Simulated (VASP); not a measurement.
# Al (I4/mmm) in VASP: single point with LDA

Aim: the single point of Al with LDA.

Everything below comes from runs of VASP 6.6.1. Logs are shortened: lines on timing, memory, paths and dates and some standing lists are left out, and cuts for length are marked.

### Step 1. The cell of the first run

The structure is tetragonal, space group I4/mmm (No. 139). Conventional cell: a = 2.862 Å, b = 2.862 Å, c = 4.007 Å, α = 90.00°, β = 90.00°, γ = 90.00°. Al (site symmetry 4/mmm) has 12 Al at 2.85 to 2.86 Å within 3.8 Å.

### Step 2. Single point, LDA (zz strain of -1 %)

Input file INCAR:

```
ALGO     = Normal         # electronic algorithm
EDIFF    = 1E-6           # SCF threshold, eV
ENCUT    = 500            # plane-wave cutoff, eV
GGA      = CA             # functional
GGA_COMPAT= F            
ISIF     = 2              # what is computed and relaxed
ISMEAR   = -1             # smearing method
LASPH    = T              # aspherical terms in the spheres
LCHARG   = T              # write CHGCAR
LELF     = T              # ELF
LREAL    = F              # projectors in reciprocal space
LVHAR    = T            
LWAVE    = F              # write WAVECAR
NBANDS   = 8              # bands
NELM     = 120            # most SCF steps
PREC     = Accurate       # precision mode
SIGMA    = 0.03           # smearing width, eV
```

Input file KPOINTS:

```
k-points
0
Gamma
  17 17 17
```

Input file POSCAR:

```
Al
1.0
    0.0000000000      2.0239800000      2.0037402000
    2.0239800000      0.0000000000      2.0037402000
    2.0239800000      2.0239800000      0.0000000000
Al
1
Direct
    0.0000000000      0.0000000000      0.0000000000
```

Potentials or basis: VASP PAW LDA potentials, release 64 (Al).

Command:

```bash
cat potpaw_LDA.64/Al/POTCAR > POTCAR
mpirun -np 1 vasp_std > vasp.out
```

OUTCAR:

```text
EDIFF = 1E-6
   ENCUT = 500
   GGA = CA
   ISIF = 2
   ISMEAR = -1
   LASPH = T
   LREAL = F
   NELM = 120
   PREC = Accurate

 ion  position               nearest neighbor table
   1  0.000  0.000  0.000-

  LATTYP: Found a body centered tetragonal cell.
 ALAT       =     2.8623399660
 C/A-ratio  =     1.4000714267

  Lattice vectors:

 A1 = (   0.0000000000,  -2.0239800000,  -2.0037402000)
 A2 = (   0.0000000000,   2.0239800000,  -2.0037402000)
 A3 = (   2.0239800000,   0.0000000000,   2.0037402000)

Analysis of symmetry for initial positions (statically):
=====================================================================
 Subroutine PRICEL returns:
 Original cell was already a primitive cell.

 Routine SETGRP: Setting up the symmetry group for a
 body centered tetragonal supercell.

 Subroutine GETGRP returns: Found 16 space group operations
 (whereof 16 operations were pure point group operations)
 out of a pool of 16 trial point group operations.

The static configuration has the point symmetry D_4h.

Analysis of symmetry for dynamics (positions and initial velocities):
=====================================================================
 Subroutine PRICEL returns:
 Original cell was already a primitive cell.

 Routine SETGRP: Setting up the symmetry group for a
 body centered tetragonal supercell.

 Subroutine GETGRP returns: Found 16 space group operations
 (whereof 16 operations were pure point group operations)
 out of a pool of 16 trial point group operations.

The dynamic configuration has the point symmetry D_4h.

 Subroutine INISYM returns: Found 16 space group operations
 (whereof 16 operations are pure point group operations),
 and found     1 'primitive' translations

----------------------------------------------------------------------------------------

                                     Primitive cell

  volume of cell :      16.4166

  direct lattice vectors                    reciprocal lattice vectors
     0.000000000  2.023980000  2.003740200    -0.247038014  0.247038014  0.249533348
     2.023980000  0.000000000  2.003740200     0.247038014 -0.247038014  0.249533348
     2.023980000  2.023980000  0.000000000     0.247038014  0.247038014 -0.249533348

  length of vectors
     2.848064225  2.848064225  2.862339966     0.429327908  0.429327908  0.429327908

  position of ions in fractional coordinates (direct lattice)
     0.000000000  0.000000000  0.000000000

  ion indices of the primitive-cell ions
   primitive index   ion index
                 1           1

----------------------------------------------------------------------------------------

 KPOINTS: k-points

Automatic generation of k-mesh.
 Grid dimensions read from file:
 generate k-points for:   17   17   17

 Generating k-lattice:

  Cartesian coordinates                     Fractional coordinates (reciprocal lattice)
    -0.014531648  0.014531648  0.014678432     0.058823529  0.000000000  0.000000000
     0.014531648 -0.014531648  0.014678432     0.000000000  0.058823529  0.000000000
     0.014531648  0.014531648 -0.014678432    -0.000000000 -0.000000000  0.058823529

  Length of vectors
     0.025254583  0.025254583  0.025254583

  Shift w.r.t. Gamma in fractional coordinates (k-lattice)
     0.000000000  0.000000000  0.000000000

 Subroutine IBZKPT returns following result:
 ===========================================

 Found    405 irreducible k-points:

 Following reciprocal coordinates:
            Coordinates               Weight
  0.000000  0.000000  0.000000      1.000000
  0.058824  0.000000  0.000000      8.000000
  0.117647  0.000000  0.000000      8.000000
  0.176471  0.000000  0.000000      8.000000
  0.235294  0.000000  0.000000      8.000000
  0.294118  0.000000  0.000000      8.000000
[... 16 lines left out ...]
 -0.176471  0.058824  0.000000      8.000000
 -0.117647  0.058824  0.000000      8.000000
 [... further k-points ...]
   k-points           NKPTS =    405   k-points in BZ     NKDIM =    405   number of bands    NBANDS=      8
   number of dos      NEDOS =    301   number of ions     NIONS =      1
   total plane-waves  NPLWV =  13824
   dimension x,y,z NGX =    24 NGY =   24 NGZ =   24
   dimension x,y,z NGXF=    48 NGYF=   48 NGZF=   48
   ions per type =               1
   NGX,Y,Z   is equivalent  to a cutoff of  14.01, 14.01, 13.94 a.u.
   NGXF,Y,Z  is equivalent  to a cutoff of  28.02, 28.02, 27.88 a.u.
 SYSTEM =  unknown system
   PREC   = accura    normal or accurate (medium, high low for compatibility)
   ISTART =      0    job   : 0-new  1-cont  2-samecut
   ICHARG =      2    charge: 1-file 2-atom 10-const
   ISPIN  =      1    spin polarized calculation?
   LNONCOLLINEAR =      F non collinear calculations
   LSORBIT =      F    spin-orbit coupling
   LASPH  =      T    aspherical Exc in radial PAW
   ENCUT  =  500.0 eV  36.75 Ry    6.06 a.u.   5.19  5.19  5.22*2*pi/ulx,y,z
   NELM   =    120;   NELMIN=  2; NELMDL= -5     # of ELM steps
   EDIFF  = 0.1E-05   stopping-criterion for ELM
   LREAL  =      F    real-space projection
   EDIFFG = 0.1E-04   stopping-criterion for IOM
   NSW    =      0    number of steps for IOM
   IBRION =     -1    ionic relax: 0-MD 1-quasi-New 2-CG
   NFREE  =      0    steps in history (QN), initial steepest desc. (CG)
   ISIF   =      2    stress and relaxation
   ISYM   =      2    0-nonsym 1-usesym 2-fastsym
   POTIM  = 0.5000    time-step for ionic-motion
   TEBEG  =    0.0;   TEEND  =   0.0 temperature during run
   PSTRESS=    0.0 pullay stress
   NELECT =       3.0000    total number of electrons
   NUPDOWN=      -1.0000    fix difference up-down
   EMIN   =  10.00;   EMAX   =-10.00  energy-range for DOS
   EFERMI =   0.00;   METHOD = LEGACY
   ISMEAR =    -1;   SIGMA  =   0.03  broadening in eV -4-tet -1-fermi 0-gaus
   EFERMI_NEDOS =   21; number of points for ismear=-14 and -15
   IALGO  =     38    algorithm
   IMIX   =      4    mixing-type and parameters
     AMIX     =   0.40;   BMIX     =  1.00
     AMIX_MAG =   1.60;   BMIX_MAG =  1.00
  volume/ion in A,a.u.               =      16.42       110.78
  Fermi-wavevector in a.u.,A,eV,Ry     =   0.929011  1.755575 11.742652  0.863061
  Thomas-Fermi vector in A             =   2.055248
   LORBIT       =      0    0 simple, 1 ext, 2 COOP (PROOUT), +10 PAW based schemes
   GGA     = CA    functional components
   LHFCALC =     F    Hartree Fock is set to
   AEXX    =    0.0000 exact exchange contribution
   IVDW    =     0    specifies the selected vdW correction
   LEPSILON=     F    determine dielectric tensor
   LRPA    =     F    only Hartree local field effects (RPA)
 non-spin polarized calculation
  energy-cutoff  :      500.00
  volume of cell :       16.42
 maximum number of plane-waves:       436
 NGX is ok and might be reduce to    24

 number of electron       3.0000000 magnetization

 Free energy of the ion-electron system (eV)
  ---------------------------------------------------
  ext. energy  EPLUGINS =         0.00000000
  ---------------------------------------------------
  free energy    TOTEN  =        -4.18895581 eV

  energy without entropy =       -4.18777729  energy(sigma->0) =       -4.18836655

 E-fermi :   7.8404     XC(G=0): -10.3625

 val. band max:        7.8266222778   @ k =  -0.2941   0.2941   0.0000
 cond. band min:       7.8603136895   @ k =  -0.4706   0.1176   0.2941
 fundamental gap:      0.0336914117
 Fermi energy:         7.8403951289

 k-point     1 :       0.0000    0.0000    0.0000
  band No.  band energies     occupation
      1      -3.2910      2.00000
      2      20.4073      0.00000
      3      20.4073      0.00000
      4      20.5164      0.00000
      5      21.7815      0.00000
      6      21.8109      0.00000
      7      21.8109      0.00000
      8      24.4953      0.00000

 k-point     2 :       0.0588    0.0000    0.0000
  band No.  band energies     occupation
      1      -3.1969      2.00000
      2      18.7887      0.00000
      3      20.0447      0.00000
      4      20.1193      0.00000
      5      22.2954      0.00000
      6      22.3143      0.00000
      7      22.4617      0.00000
      8      25.4311      0.00000

 k-point     3 :       0.1176    0.0000    0.0000
  band No.  band energies     occupation
      1      -2.9148      2.00000
      2      16.4380      0.00000
      3      19.4854      0.00000
      4      19.5736      0.00000
      5      22.5475      0.00000
      6      23.2347      0.00000
      7      23.2376      0.00000
      8      25.4184      0.00000

 k-point     4 :       0.1765    0.0000    0.0000
  band No.  band energies     occupation
      1      -2.4459      2.00000
      2      14.0857      0.00000
      3      19.0161      0.00000
      4      19.1243      0.00000
      5      22.3942      0.00000
      6      23.5442      0.00000
      7      23.7746      0.00000
      8      25.1343      0.00000

 k-point     5 :       0.2353    0.0000    0.0000
  band No.  band energies     occupation
      1      -1.7921      2.00000
      2      11.8241      0.00000
      3      18.6848      0.00000
      4      18.8147      0.00000
      5      22.2411      0.00000
      6      22.6127      0.00000
      7      22.9240      0.00000
      8      26.2387      0.00000
[... 177 lines left out ...]
 k-point    22 :      -0.2353    0.0588    0.0000
  band No.  band energies     occupation
      1      -1.4575      2.00000
      2      11.1821      0.00000
      3      17.0167      0.00000
      4      19.8710      0.00000
      5      21.1841      0.00000
      6      22.7030      0.00000
      7      22.9138      0.00000
      8      25.6687      0.00000

 k-point    23 :      -0.1765    0.0588    0.0000
  band No.  band energies     occupation
      1      -2.1703      2.00000
      2      13.3921      0.00000
      3      17.2888      0.00000
      4      20.1406      0.00000
      5      22.2283      0.00000
      6      22.9049      0.00000
      7      23.9007      0.00000
      8      24.3111      0.00000

 k-point    24 :      -0.1176    0.0588    0.0000
  band No.  band energies     occupation
      1      -2.6991      2.00000
      2      15.6800      0.00000
      3      17.7343      0.00000
      4      20.4994      0.00000
      5      22.4916      0.00000
      6      23.0030      0.00000
      7      24.0760      0.00000
      8      24.3132      0.00000

 [... further k-points ...]

------------------------ aborting loop because EDIFF is reached ----------------------------------------

  FORCE on cell =-STRESS in cart. coord.  units (eV):
  Direction    XX          YY          ZZ          XY          YZ          ZX
  --------------------------------------------------------------------------------------
  -------------------------------------------------------------------------------------
  Total       -0.2872357     -0.2872357     -0.3186814      0.0000000      0.0000000      0.0000000
  in kB      -28.0327156    -28.0327156    -31.1016492      0.0000000      0.0000000      0.0000000
  external PRESSURE =     -29.0556934 kB  Pullay stress =       0.0000000 kB

 VOLUME and BASIS-vectors are now :
 -----------------------------------------------------------------------------
  energy-cutoff  :      500.00
  volume of cell :       16.42
      direct lattice vectors                 reciprocal lattice vectors
     0.000000000  2.023980000  2.003740200    -0.247038014  0.247038014  0.249533348
     2.023980000  0.000000000  2.003740200     0.247038014 -0.247038014  0.249533348
     2.023980000  2.023980000  0.000000000     0.247038014  0.247038014 -0.249533348

 POSITION                                       TOTAL-FORCE (eV/Angst)
 -----------------------------------------------------------------------------------
      0.00000      0.00000      0.00000         0.000000      0.000000      0.000000
 -----------------------------------------------------------------------------------
    total drift:                               -0.000000      0.000000      0.000000

  FREE ENERGIE OF THE ION-ELECTRON SYSTEM (eV)
  ---------------------------------------------------
  free  energy   TOTEN  =        -4.1889558145 eV

  energy  without entropy=       -4.1877772882  energy(sigma->0) =       -4.18836655
```

Run time: 54 s. Hardware: 1 thread of Intel Xeon 8481C, shared host; peak memory 0.16 GiB.

Results:

```
Free energy            : -4.1890 eV
Pressure               : -2.9 GPa
Band gap on the k mesh : zero (an odd number of electrons rules out a gap without spin polarisation)
```

Caveat: the cell differs from its parent crystal (zz strain of -1 %).

The gap in the log of VASP goes by the Fermi energy; the results here count the filled bands.